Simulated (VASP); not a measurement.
# SbH (Fm-3m) in VASP: relaxation of cell and atoms with PBE

Aim: the relaxation of cell and atoms of SbH with PBE.

Program: VASP 6.6.1. These are calculated values, not measurements. Logs are shortened: lines on timing, memory, paths and dates and some standing lists are left out, and cuts for length are marked.

**1. The cell of the first run**

It takes space group Fm-3m (No. 225, cubic). Conventional cell: a = 3.754 Å, b = 3.754 Å, c = 3.754 Å, α = 90.00°, β = 90.00°, γ = 90.00°. Within 2.5 Å of Sb (site symmetry m-3m) lie 6 H at 1.88 Å. H (site symmetry m-3m) has 6 Sb at 1.88 Å within 2.5 Å.

**2. Relaxation of cell and atoms, PBE**

Input file INCAR:

```
SYSTEM = SbH
PREC     = Accurate       ! precision mode
ENCUT    = 500            ! plane-wave cutoff, eV
EDIFF    = 1E-7           ! SCF threshold, eV
ISMEAR   = 0              ! smearing method
SIGMA    = 0.1            ! smearing width, eV
LREAL    = .False.        ! projectors in reciprocal space
LASPH    = .True.         ! aspherical terms in the spheres
NELM     = 120            ! most SCF steps
ALGO     = Normal         ! electronic algorithm
ISIF     = 3              ! what is computed and relaxed
LWAVE    = .False.        ! write WAVECAR
LCHARG   = .False.        ! write CHGCAR
GGA      = PE             ! functional
IBRION   = 2              ! ionic algorithm
NSW      = 80             ! ionic steps
EDIFFG   = -0.05          ! ionic threshold
GGA_COMPAT= .False.      
NELMIN   = 4
```

Input file KPOINTS:

```
regular mesh
0
Gamma
  10 10 10
  0 0 0
```

Input file POSCAR:

```
SbH
1.0
    0.0000000000      1.8768180223      1.8768180223
    1.8768180223      0.0000000000      1.8768180223
    1.8768180223      1.8768180223      0.0000000000
Sb H
1 1
Direct
    0.0000000000      0.0000000000      0.0000000000
    0.5000000000      0.5000000000      0.5000000000
```

Potentials or basis: VASP PAW PBE potentials, release 64 (Sb_d_GW, H).

Run with:

```
> cat potpaw_PBE.64/Sb_d_GW/POTCAR potpaw_PBE.64/H/POTCAR > POTCAR
> mpirun -np 1 vasp_std > vasp.out
```

OUTCAR:

```text
SYSTEM = SbH
   PREC = Accurate
   ENCUT = 500
   EDIFF = 1E-7
   ISMEAR = 0
   LREAL = .False.
   LASPH = .True.
   NELM = 120
   ISIF = 3
   GGA = PE
   IBRION = 2
   NSW = 80
   EDIFFG = -0.05
   NELMIN = 4

 ion  position               nearest neighbor table
   1  0.000  0.000  0.000-   2 1.88   2 1.88   2 1.88   2 1.88   2 1.88   2 1.88
   2  0.500  0.500  0.500-   1 1.88   1 1.88   1 1.88   1 1.88   1 1.88   1 1.88

  LATTYP: Found a face centered cubic cell.
 ALAT       =     3.7536360446

  Lattice vectors:

 A1 = (   0.0000000000,   1.8768180223,   1.8768180223)
 A2 = (   1.8768180223,   0.0000000000,   1.8768180223)
 A3 = (   1.8768180223,   1.8768180223,   0.0000000000)

Analysis of symmetry for initial positions (statically):
=====================================================================
 Subroutine PRICEL returns:
 Original cell was already a primitive cell.

 Routine SETGRP: Setting up the symmetry group for a
 face centered cubic supercell.

 Subroutine GETGRP returns: Found 48 space group operations
 (whereof 48 operations were pure point group operations)
 out of a pool of 48 trial point group operations.

The static configuration has the point symmetry O_h .

Analysis of symmetry for dynamics (positions and initial velocities):
=====================================================================
 Subroutine PRICEL returns:
 Original cell was already a primitive cell.

 Routine SETGRP: Setting up the symmetry group for a
 face centered cubic supercell.

 Subroutine GETGRP returns: Found 48 space group operations
 (whereof 48 operations were pure point group operations)
 out of a pool of 48 trial point group operations.

The dynamic configuration has the point symmetry O_h .

 Subroutine INISYM returns: Found 48 space group operations
 (whereof 48 operations are pure point group operations),
 and found     1 'primitive' translations

----------------------------------------------------------------------------------------

                                     Primitive cell

  volume of cell :      13.2220

  direct lattice vectors                    reciprocal lattice vectors
     0.000000000  1.876818022  1.876818022    -0.266408354  0.266408354  0.266408354
     1.876818022  0.000000000  1.876818022     0.266408354 -0.266408354  0.266408354
     1.876818022  1.876818022  0.000000000     0.266408354  0.266408354 -0.266408354

  length of vectors
     2.654221501  2.654221501  2.654221501     0.461432805  0.461432805  0.461432805

  position of ions in fractional coordinates (direct lattice)
     0.000000000  0.000000000  0.000000000
     0.500000000  0.500000000  0.500000000

  ion indices of the primitive-cell ions
   primitive index   ion index
                 1           1
                 2           2

----------------------------------------------------------------------------------------

 KPOINTS: regular mesh

Automatic generation of k-mesh.
 Grid dimensions read from file:
 generate k-points for:   10   10   10

 Generating k-lattice:

  Cartesian coordinates                     Fractional coordinates (reciprocal lattice)
    -0.026640835  0.026640835  0.026640835     0.100000000  0.000000000  0.000000000
     0.026640835 -0.026640835  0.026640835     0.000000000  0.100000000  0.000000000
     0.026640835  0.026640835 -0.026640835     0.000000000  0.000000000  0.100000000

  Length of vectors
     0.046143280  0.046143280  0.046143280

  Shift w.r.t. Gamma in fractional coordinates (k-lattice)
     0.000000000  0.000000000  0.000000000

 Subroutine IBZKPT returns following result:
 ===========================================

 Found     47 irreducible k-points:

 Following reciprocal coordinates:
            Coordinates               Weight
  0.000000  0.000000  0.000000      1.000000
  0.100000  0.000000  0.000000      8.000000
  0.200000  0.000000  0.000000      8.000000
  0.300000  0.000000  0.000000      8.000000
  0.400000  0.000000  0.000000      8.000000
  0.500000  0.000000  0.000000      4.000000
[... 16 lines left out ...]
  0.300000  0.300000  0.000000      6.000000
  0.400000  0.300000  0.000000     24.000000
 [... further k-points ...]
   k-points           NKPTS =     47   k-points in BZ     NKDIM =     47   number of bands    NBANDS=     12
   number of dos      NEDOS =    301   number of ions     NIONS =      2
   total plane-waves  NPLWV =   8000
   dimension x,y,z NGX =    20 NGY =   20 NGZ =   20
   dimension x,y,z NGXF=    40 NGYF=   40 NGZF=   40
   ions per type =               1   1
   NGX,Y,Z   is equivalent  to a cutoff of  12.53, 12.53, 12.53 a.u.
   NGXF,Y,Z  is equivalent  to a cutoff of  25.05, 25.05, 25.05 a.u.
 SYSTEM =  SbH
   PREC   = accura    normal or accurate (medium, high low for compatibility)
   ISTART =      0    job   : 0-new  1-cont  2-samecut
   ICHARG =      2    charge: 1-file 2-atom 10-const
   ISPIN  =      1    spin polarized calculation?
   LNONCOLLINEAR =      F non collinear calculations
   LSORBIT =      F    spin-orbit coupling
   LASPH  =      T    aspherical Exc in radial PAW
   ENCUT  =  500.0 eV  36.75 Ry    6.06 a.u.   4.84  4.84  4.84*2*pi/ulx,y,z
   NELM   =    120;   NELMIN=  4; NELMDL= -5     # of ELM steps
   EDIFF  = 0.1E-06   stopping-criterion for ELM
   LREAL  =      F    real-space projection
   EDIFFG = -.5E-01   stopping-criterion for IOM
   NSW    =     80    number of steps for IOM
   IBRION =      2    ionic relax: 0-MD 1-quasi-New 2-CG
   NFREE  =      1    steps in history (QN), initial steepest desc. (CG)
   ISIF   =      3    stress and relaxation
   ISYM   =      2    0-nonsym 1-usesym 2-fastsym
   POTIM  = 0.5000    time-step for ionic-motion
   TEBEG  =    0.0;   TEEND  =   0.0 temperature during run
   PSTRESS=    0.0 pullay stress
   NELECT =      16.0000    total number of electrons
   NUPDOWN=      -1.0000    fix difference up-down
   EMIN   =  10.00;   EMAX   =-10.00  energy-range for DOS
   EFERMI =   0.00;   METHOD = LEGACY
   ISMEAR =     0;   SIGMA  =   0.10  broadening in eV -4-tet -1-fermi 0-gaus
   EFERMI_NEDOS =   21; number of points for ismear=-14 and -15
   IALGO  =     38    algorithm
   IMIX   =      4    mixing-type and parameters
     AMIX     =   0.40;   BMIX     =  1.00
     AMIX_MAG =   1.60;   BMIX_MAG =  1.00
  volume/ion in A,a.u.               =       6.61        44.61
  Fermi-wavevector in a.u.,A,eV,Ry     =   1.744547  3.296716 41.408570  3.043444
  Thomas-Fermi vector in A             =   2.816406
   LORBIT       =      0    0 simple, 1 ext, 2 COOP (PROOUT), +10 PAW based schemes
   GGA     = PE    functional components
   LHFCALC =     F    Hartree Fock is set to
   AEXX    =    0.0000 exact exchange contribution
   IVDW    =     0    specifies the selected vdW correction
   LEPSILON=     F    determine dielectric tensor
   LRPA    =     F    only Hartree local field effects (RPA)
 conjugate gradient relaxation of ions
 non-spin polarized calculation
 Gauss-broadening in eV      SIGMA  =   0.10
  energy-cutoff  :      500.00
  volume of cell :       13.22
 maximum number of plane-waves:       344
   NGX =  9   NGY =  9   NGZ =  9

--------------------------------------- Ionic step        1  -------------------------------------------

 number of electron      16.0000002 magnetization

 Free energy of the ion-electron system (eV)
  ---------------------------------------------------
  ext. energy  EPLUGINS =         0.00000000
  ---------------------------------------------------
  free energy    TOTEN  =         1.68096533 eV

  energy without entropy =        1.68287888  energy(sigma->0) =        1.68192210

 E-fermi :  18.2584     XC(G=0): -15.0877

 val. band max:       18.2195960610   @ k =   0.4000   0.2000   0.0000
 cond. band min:      18.3123430159   @ k =  -0.4000   0.4000   0.0000
 fundamental gap:      0.0927469549
 Fermi energy:        18.2583856463

 k-point     1 :       0.0000    0.0000    0.0000
  band No.  band energies     occupation
      1     -12.6890      2.00000
      2     -12.6890      2.00000
      3     -12.6890      2.00000
      4     -12.2970      2.00000
      5     -12.2970      2.00000
      6      -5.1123      2.00000
      7      24.2142      0.00000
      8      26.3189      0.00000
      9      27.1824      0.00000
     10      27.1824      0.00000
     11      27.1824      0.00000
     12      32.5145      0.00000

 k-point     2 :       0.1000    0.0000    0.0000
  band No.  band energies     occupation
      1     -12.6966      2.00000
      2     -12.6509      2.00000
      3     -12.6509      2.00000
      4     -12.3020      2.00000
      5     -12.3020      2.00000
      6      -4.7594      2.00000
      7      21.5252      0.00000
      8      25.3256      0.00000
      9      26.9511      0.00000
     10      26.9511      0.00000
     11      28.3408      0.00000
     12      32.7820      0.00000
[... 1225 lines left out ...]
 VOLUME and BASIS-vectors are now :
 -----------------------------------------------------------------------------
  energy-cutoff  :      500.00
  volume of cell :       29.00
      direct lattice vectors                 reciprocal lattice vectors
     0.000000000  2.438528420  2.438528420    -0.205041695  0.205041695  0.205041695
     2.438528420 -0.000000000  2.438528420     0.205041695 -0.205041695  0.205041695
     2.438528420  2.438528420 -0.000000000     0.205041695  0.205041695 -0.205041695

 POSITION                                       TOTAL-FORCE (eV/Angst)
 -----------------------------------------------------------------------------------
      0.00000      0.00000      0.00000        -0.000000      0.000000     -0.000000
      2.43853      2.43853      2.43853         0.000000     -0.000000      0.000000
 -----------------------------------------------------------------------------------
    total drift:                                0.000000      0.000000      0.000000

  FREE ENERGIE OF THE ION-ELECTRON SYSTEM (eV)
  ---------------------------------------------------
  free  energy   TOTEN  =        -5.9068052829 eV

  energy  without entropy=       -5.9006630001  energy(sigma->0) =       -5.90373414

--------------------------------------- Ionic step        6  -------------------------------------------

 number of electron      15.9999963 magnetization

 Free energy of the ion-electron system (eV)
  ---------------------------------------------------
  ext. energy  EPLUGINS =         0.00000000
  ---------------------------------------------------
  free energy    TOTEN  =        -5.90716994 eV

  energy without entropy =       -5.90100383  energy(sigma->0) =       -5.90408688

 E-fermi :   6.2490     XC(G=0): -10.7981

 val. band max:        6.2398729241   @ k =  -0.4000   0.2000   0.1000
 cond. band min:       6.2658039017   @ k =   0.4000   0.2000   0.1000
 fundamental gap:      0.0259309776
 Fermi energy:         6.2489715895

 k-point     1 :       0.0000    0.0000    0.0000
  band No.  band energies     occupation
      1     -23.1736      2.00000
      2     -23.1736      2.00000
      3     -23.1736      2.00000
      4     -23.1424      2.00000
      5     -23.1424      2.00000
      6      -7.1526      2.00000
      7       7.9345      0.00000
      8      10.3273      0.00000
      9      10.3273      0.00000
     10      10.3273      0.00000
     11      15.8653      0.00000
     12      15.8653      0.00000

 k-point     2 :       0.1000    0.0000    0.0000
  band No.  band energies     occupation
      1     -23.1731      2.00000
      2     -23.1708      2.00000
      3     -23.1708      2.00000
      4     -23.1424      2.00000
      5     -23.1424      2.00000
      6      -6.9640      2.00000
      7       6.8559      0.00000
      8      10.1482      0.00000
      9      10.1482      0.00000
     10      10.2473      0.00000
     11      14.8757      0.00000
     12      16.2498      0.00000
[... 343 lines left out ...]
 VOLUME and BASIS-vectors are now :
 -----------------------------------------------------------------------------
  energy-cutoff  :      500.00
  volume of cell :       29.40
      direct lattice vectors                 reciprocal lattice vectors
     0.000000000  2.449762634  2.449762634    -0.204101407  0.204101407  0.204101407
     2.449762634 -0.000000000  2.449762634     0.204101407 -0.204101407  0.204101407
     2.449762634  2.449762634 -0.000000000     0.204101407  0.204101407 -0.204101407

 POSITION                                       TOTAL-FORCE (eV/Angst)
 -----------------------------------------------------------------------------------
      0.00000      0.00000      0.00000         0.000000      0.000000     -0.000000
      2.44976      2.44976      2.44976         0.000000      0.000000      0.000000
 -----------------------------------------------------------------------------------
    total drift:                                0.000000     -0.000000     -0.000000

  FREE ENERGIE OF THE ION-ELECTRON SYSTEM (eV)
  ---------------------------------------------------
  free  energy   TOTEN  =        -5.9071699403 eV

  energy  without entropy=       -5.9010038277  energy(sigma->0) =       -5.90408688

 reached required accuracy - stopping structural energy minimisation
```

It took 31 s on 1 thread of Intel Xeon 6975P-C (Granite Rapids), shared host; peak memory 0.14 GiB.

What came out:

| Item | Value |
| --- | --- |
| Free energy | -5.9072 eV |
| Relaxed volume | 14.70 Å³/atom |
| Relaxed cell | a = 3.464 Å, b = 3.464 Å, c = 3.464 Å, α = 60.00°, β = 60.00°, γ = 60.00° |
| Space group after relaxing (to 0.1 Å) | Fm-3m (No. 225) |
| Energy gained by relaxing | 3794.1 meV/atom |
| Ionic steps | 6 |
| Pressure after relaxing | -0.3 GPa |
| Band gap on the k mesh | zero (bands 8 and 9 overlap by 6.87 eV) |

The path:
```
step  energy change (eV)  largest force (eV/Å)  pressure (GPa)  volume (Å³)
   1              0.0000                0.0000          309.03        13.22
   2             -2.6441                0.0000         -108.38        55.71
   3             -7.5096                0.0000           -6.24        32.93
   4             -7.5511                0.0000           -4.57        31.70
   5             -7.5878                0.0000            0.60        29.00
   6             -7.5881                0.0000           -0.31        29.40
```

Final structure:
```
Sb H
1.0
     0.00000    2.44976    2.44976
     2.44976    0.00000    2.44976
     2.44976    2.44976    0.00000
Sb H
1 1
Direct
  0.00000 0.00000 0.00000
  0.50000 0.50000 0.50000
```

Caveat: the volume moved by over 15 % at a fixed basis, so the end points are rough; spin-orbit coupling is left out, which moves the levels of the heavy elements.

The gap in the log of VASP goes by the Fermi energy; the results here count the filled bands.